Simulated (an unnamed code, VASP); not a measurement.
**SrO: VASP beside the unnamed code**

```
CELL_PARAMETERS angstrom
4.27003 0.00000 0.00000
-2.13502 3.69796 0.00000
0.00000 0.00000 5.14445
ATOMIC_POSITIONS crystal
Sr 0.33333 0.66667 0.93750
Sr 0.66667 0.33333 0.43750
O 0.33333 0.66667 0.43750
O 0.66667 0.33333 0.93750
```

Alike in both runs: task single point; functional PBEsol; k mesh 6 × 6 × 4; occupations methfessel-paxton of order 1, width 0.001 eV; no spin polarisation.

|  | VASP | unnamed code |
| --- | --- | --- |
| version | VASP 6.6.1 | unnamed code |
| potentials or method | VASP PAW PBE potentials, release 64 (Sr_sv, O) | plane waves |
| plane-wave cutoff (eV) | 600 | 420 |
| valence electrons in the cell | 32 | 32 |

```csv
,VASP,unnamed code,unnamed code less VASP
gap on the k mesh at the Fermi level (eV),2.52,2.53,+0.019
pressure (GPa),-1.2,-1.7,-0.43
```

VASP's potentials were made for PBE, not for PBEsol. The functional is the same, so the differences come from potentials, cutoffs and numerics.

How long it took:

|  | VASP | unnamed code |
| --- | --- | --- |
| wall time | not given | 0.78 s |
| run on | 1 core | 4 threads |
| processor | Intel Xeon 8259CL | Arm Neoverse V1 |
| launch command | `mpirun -np 1 vasp_std > vasp.out` | `dft run input.yaml --threads 4 --pin off --max-ram 3686MiB --backend cpu --events-out ev --progress --plain --runs-dir out` |

Each time is that of a single run on a host shared with other jobs, which can slow it. A time includes anything else that the run computed. The unnamed code was a development build.
